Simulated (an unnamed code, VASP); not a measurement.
# Two plane-wave programs on HfC

POSCAR

```
HfC
1.0
    0.0000000000      2.5221072291      2.5221072291
    2.5221072291      0.0000000000      2.5221072291
    2.5221072291      2.5221072291      0.0000000000
Hf C
1 1
Direct
    0.0000000000      0.0000000000      0.0000000000
    0.2500000000      0.2500000000      0.2500000000
```

Contents of INCAR.step1:

```
PREC = Accurate
ENCUT = 520
ISMEAR = 0
SIGMA = 0.05
LREAL = False
LASPH = True
NELM = 80
NBANDS = 14
GGA = PE
ALGO = Normal
EDIFF = 1E-4
LWAVE = True
LCHARG = False
```

Contents of INCAR.step2:

```
PREC = Accurate
ENCUT = 520
EDIFF = 1E-6
ISMEAR = 0
SIGMA = 0.05
LREAL = False
LASPH = True
NELM = 80
ALGO = Normal
ISIF = 2
LWAVE = False
LCHARG = True
METAGGA = R2SCAN
LMIXTAU = True
LELF = True
LVHAR = True
NBANDS = 14
ISTART = 1
```

Contents of KPOINTS:

```
regular mesh
0
Gamma
  12 12 12
```

Input for the unnamed code:

```yaml
crystal:
  lattice:
    - [0.0, 2.5221072291, 2.5221072291]
    - [2.5221072291, 0.0, 2.5221072291]
    - [2.5221072291, 2.5221072291, 0.0]
  atoms:
    - { symbol: Hf, position: [0.0, 0.0, 0.0] }
    - { symbol: C, position: [0.25, 0.25, 0.25] }
basis:
  ecutwfc: 500
  ecutrho_ratio: 4
kpoints:
  mp_grid: { grid: [12, 12, 12] }
hamiltonian:
  xc: r2scan
scf:
  occupations: { method: gaussian, width: 0.05 }
output:
  forces: true
  stress: true
  eigenvalues: true
  populations: true
  write_density: true
  write_potential: true
  elf: true
  volumetric_format: npy
```

Alike in both runs: task single point; functional r2SCAN; k mesh 12 × 12 × 12; occupations gaussian, width 0.05 eV; no spin polarisation.

```csv
,VASP,unnamed code
version,VASP 6.6.1,unnamed code
potentials or method,"VASP PAW PBE potentials, release 64 (Hf_pv, C)","scalar-relativistic, plane waves, PAW"
plane-wave cutoff (eV),520,500
valence electrons in the cell,14,30
```

The unnamed code gave:

| Quantity | Value |
| --- | --- |
| gap on the k mesh at the Fermi level (eV) | 0.58 |
| least direct gap on the mesh (eV) | 0.58 |
| pressure (GPa) | -1.7 |

Which values does VASP return?

gap on the k mesh at the Fermi level (eV): 0.60; least direct gap on the mesh (eV): 0.60; pressure (GPa): -2.3.

VASP's potentials were made for PBE, not for r2SCAN. The functional is the same, so the differences come from potentials, cutoffs and numerics. VASP's potentials hold 14 valence electrons a cell and the unnamed code's 30, so a difference there can come from the potentials and not from the codes.

Neither program's run includes spin-orbit coupling.

Time and hardware:

- unnamed code: 12 s of wall time on 2 threads of an Arm Neoverse N1, started by `dft run input.yaml --threads 2 --pin off --max-ram 2662MiB --backend cpu --events-out ev --progress --plain --runs-dir out`.

Each run was timed once on a shared host, so it is rough. A time includes anything else that the run computed. The unnamed code was a development build.
